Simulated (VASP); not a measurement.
## Zn11CuS12 (a cell with a defect): relaxation of the atoms with PBE

System: Zn11CuS12 (a cell with a defect).

```xyz
24
Lattice="5.7340 3.3106 0.0000 -5.7340 3.3106 0.0000 0.0000 0.0000 12.5200" Properties=species:S:1:pos:R:3 pbc="T T T"
Zn    0.0000    0.0000    0.0000
Zn   -1.9114    3.3106    0.0000
Zn    1.9114    3.3106    0.0000
Zn    0.0000    0.0000    6.2600
Zn   -1.9114    3.3106    6.2600
Zn    1.9114    3.3106    6.2600
Zn    3.8227    2.2070    3.1300
Zn   -3.8227    2.2070    3.1300
Zn   -3.8227    4.4141    9.3900
Zn    0.0000    4.4141    9.3900
Zn   -1.9113    1.1035    9.3900
Cu    0.0000    2.2070    3.1300
S     0.0000    0.0000    2.3475
S    -1.9114    3.3106    2.3475
S     1.9114    3.3106    2.3475
S     0.0000    0.0000    8.6075
S    -1.9114    3.3106    8.6075
S     1.9114    3.3106    8.6075
S     0.0000    2.2070    5.4775
S     3.8227    2.2070    5.4775
S    -3.8227    2.2070    5.4775
S    -3.8227    4.4141   11.7375
S     0.0000    4.4141   11.7375
S    -1.9113    1.1035   11.7375
```

```yaml
Program: VASP 6.6.1
Task: relaxation of the atoms
Functional: PBE
Potentials_or_basis: VASP PAW PBE potentials, release 64 (Zn, Cu, S)
Cutoff: 520 eV
k_mesh: 3 × 3 × 2
Occupations: fermi-dirac, width 0.01 eV
Spin: no spin polarisation
Dipole_correction: no
Charge: -1
Further_INCAR_settings: LREAL = Auto; ALGO = Normal; EDIFF = 1e-07; IBRION = 2; EDIFFG = -0.03; NSW = 60; NELECT = 216.0
```

The energy gained by relaxing is 5.1 meV/atom and the ionic steps are 9. The largest force after relaxing is 0.013 eV/Å.

Forces on the atoms (eV/Å):
```
Zn   0.000  0.002  0.003
Zn   0.002 -0.001  0.003
Zn  -0.002 -0.001  0.003
Zn   0.000 -0.001 -0.001
Zn  -0.001  0.000 -0.001
Zn   0.001  0.000 -0.001
Zn   0.000  0.000 -0.003
Zn   0.000  0.000 -0.003
Zn   0.000  0.000 -0.006
Zn   0.000 -0.001 -0.006
Zn   0.000  0.000 -0.006
Cu   0.000  0.000 -0.006
S    0.000  0.002 -0.001
S    0.001 -0.001 -0.001
S   -0.001 -0.001 -0.001
S    0.000 -0.001 -0.001
S   -0.001  0.001 -0.001
S    0.001  0.001 -0.001
S    0.000  0.000  0.013
S    0.000  0.000 -0.001
S    0.000  0.000 -0.001
S   -0.001  0.001  0.006
S    0.000 -0.001  0.006
S    0.001  0.001  0.006
```

The path:
| step | energy change (eV) | largest force (eV/Å) | pressure (GPa) |
| --- | --- | --- | --- |
| 1 | 0.0000 | 0.5675 | 3.72 |
| 2 | -0.0777 | 0.2615 | 3.73 |
| 3 | -0.0935 | 0.1939 | 3.77 |
| 4 | -0.1095 | 0.1337 | 3.75 |
| 5 | -0.1184 | 0.0883 | 3.73 |
| 6 | -0.1211 | 0.0523 | 3.73 |
| 7 | -0.1225 | 0.0436 | 3.73 |
| 8 | -0.1225 | 0.0495 | 3.73 |
| 9 | -0.1230 | 0.0126 | 3.73 |

Final structure:
```
CELL_PARAMETERS angstrom
5.73405 3.31056 0.00000
-5.73405 3.31056 0.00000
0.00000 0.00000 12.52000
ATOMIC_POSITIONS crystal
Zn 0.99933 0.99933 0.00570
Zn 0.33333 0.66734 0.00570
Zn 0.66734 0.33333 0.00570
Zn 0.00437 0.00437 0.49695
Zn 0.33333 0.66230 0.49695
Zn 0.66230 0.33333 0.49695
Zn 0.66667 0.00000 0.24480
Zn 0.00000 0.66667 0.24480
Zn 0.33333 0.00061 0.75135
Zn 0.66606 0.66606 0.75135
Zn 0.00061 0.33333 0.75135
Cu 0.33333 0.33333 0.24907
S 0.00423 0.00423 0.18915
S 0.33333 0.66244 0.18915
S 0.66244 0.33333 0.18915
S 0.99937 0.99937 0.68680
S 0.33333 0.66730 0.68680
S 0.66730 0.33333 0.68680
S 0.33333 0.33333 0.43462
S 0.66667 0.00000 0.43665
S 0.00000 0.66667 0.43665
S 0.33333 0.00067 0.93785
S 0.66600 0.66600 0.93785
S 0.00067 0.33333 0.93785
```

Levels at points of the mesh, in eV from the Fermi level:
```csv
k point,band 104,band 105,band 106,band 107,band 108,band 109,band 110,band 111,band 112,band 113
"(0.00, 0.00, 0.00)",-1.25,-1.25,-0.56,-0.23,-0.23,0.86,1.83,2.20,2.53,3.24
"(0.00, 0.00, 0.50)",-1.24,-1.24,-0.80,-0.23,-0.23,1.58,1.78,1.94,2.39,2.98
```

Run time: 16 min on 1 × NVIDIA H100 80GB with 1 thread of AMD EPYC 7R13 Processor (Zen 3), with other jobs on the host, peak memory 1.6 GiB.

Caveat: the cell carries a net charge on a neutralising background, which shifts energy and pressure; the cell is charged against a uniform background, so pressure and absolute levels hang on convention.
